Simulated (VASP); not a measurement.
A run of VASP 6.6.1 is set up as follows.

The input POSCAR:

```
Lu
1.0
   -1.9541070000      1.9541070000      1.9541070000
    1.9541070000     -1.9541070000      1.9541070000
    1.9541070000      1.9541070000     -1.9541070000
Lu
1
Direct
    0.0000000000      0.0000000000      0.0000000000
```

File INCAR.step1:

```
PREC = Accurate ; ENCUT = 600
ISMEAR = 1 ; SIGMA = 0.05
LREAL = F ; LASPH = T
NELM = 80 ; GGA = PE
ALGO = Normal ; EDIFF = 1E-4
LWAVE = T ; LCHARG = F
```

File INCAR.step2:

```
PREC = Accurate ; ENCUT = 600
EDIFF = 1E-7 ; ISMEAR = 1
SIGMA = 0.05 ; LREAL = F
LASPH = T ; NELM = 80
ALGO = Normal ; ISIF = 3
LWAVE = F ; LCHARG = F
METAGGA = R2SCAN ; LMIXTAU = T
IBRION = 2 ; NSW = 60
EDIFFG = -0.02 ; ISTART = 1
```

The input KPOINTS:

```
Automatic mesh
0
Gamma
  8 8 8
```

Potentials or basis: VASP PAW PBE potentials, release 64 (Lu).

Run with:

```bash
$ cat potpaw_PBE.64/Lu/POTCAR > POTCAR
$ cp INCAR.step1 INCAR
$ mpirun -np 1 vasp_std > vasp.out
$ cp INCAR.step2 INCAR
$ mpirun -np 1 vasp_std > vasp.out
```

Estimate the relaxed volume.

29.67 Å³/atom.

Predict the space group after relaxing (to 0.1 Å).

Im-3m (No. 229).

Predict the band gap on the k mesh.

zero (an odd number of electrons rules out a gap without spin polarisation).

Final structure:
```
Lu
1.0
    -1.95021    1.95021    1.95021
     1.95021   -1.95021    1.95021
     1.95021    1.95021   -1.95021
Lu
1
Direct
  0.00000 0.00000 0.00000
```

Caveat: the PAW data sets were made with another functional, which shifts forces and pressure a little; spin-orbit coupling is left out, which moves the levels of the heavy elements.

Timing: the r2SCAN cell relaxation behind this took 1.9 min of wall time on one MPI rank of Intel Xeon Platinum 8559C (Emerald Rapids). The host was shared with other jobs.
